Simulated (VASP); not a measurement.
Crystal: Pb3Cl2.

```
CELL_PARAMETERS angstrom
6.09208 0.00000 0.00000
-3.04604 5.27590 0.00000
0.00000 0.00000 8.32133
ATOMIC_POSITIONS crystal
Pb 0.66953 0.66953 0.50000
Pb 0.33047 0.00000 0.50000
Pb 0.00000 0.33047 0.50000
Cl 0.00000 0.00000 0.23529
Cl 0.00000 0.00000 0.76471
```

The cell was generated, and may not be a known phase.

| Property | Result |
| --- | --- |
| Program | VASP 6.6.1 |
| Task | relaxation of cell and atoms |
| Functional | PBE |
| Potentials or basis | VASP PAW PBE potentials, release 64 (Pb_d, Cl) |
| Cutoff | 600 eV |
| k mesh | 6 × 6 × 6 |
| Occupations | gaussian, width 0.1 eV |
| Spin | no spin polarisation |

At the start: pressure -0.1 GPa; volume 53.49 Å³/atom.

How do energy, volume and symmetry change on relaxing?

Over 10 steps the energy falls by 13.6 meV/atom and the volume is 54.21 Å³/atom (+1.3 %); space group P-62m (No. 189, to 0.1 Å) before and after.

Step by step:
| step | energy change (eV) | largest force (eV/Å) | pressure (GPa) | volume (Å³) |
| --- | --- | --- | --- | --- |
| 1 | 0.0000 | 0.1711 | -0.13 | 267.46 |
| 2 | -0.0211 | 0.1622 | 0.00 | 265.82 |
| 3 | -0.0421 | 0.1604 | 0.24 | 262.85 |
| 4 | -0.0435 | 0.1524 | 0.35 | 261.53 |
| 5 | -0.0559 | 0.1701 | 0.06 | 266.52 |
| 6 | -0.0567 | 0.1706 | -0.03 | 268.04 |
| 7 | -0.0665 | 0.0611 | 0.01 | 269.68 |
| 8 | -0.0681 | 0.0060 | 0.03 | 270.69 |
| 9 | -0.0681 | 0.0109 | -0.04 | 271.53 |
| 10 | -0.0681 | 0.0010 | 0.00 | 271.04 |

Final structure:
```
Pb Cl
1.0
     6.00337    0.00000    0.00000
    -3.00168    5.19907    0.00000
     0.00000    0.00000    8.68375
Pb Cl
3 2
Direct
  0.68364 0.68364 0.50000
  0.31636 0.00000 0.50000
  0.00000 0.31636 0.50000
  0.00000 0.00000 0.23024
  0.00000 0.00000 0.76976
```

Caveat: this functional lacks dispersion, which binds layers or chains, so the pressure and a relaxed spacing across them are unreliable.

Timing: the PBE cell relaxation behind this (5 atoms in its input) took 50 min of wall time on one MPI rank of virtual AMD Turin. The command was `mpirun -np 1 vasp_std > vasp.out`. The host was shared with other jobs.
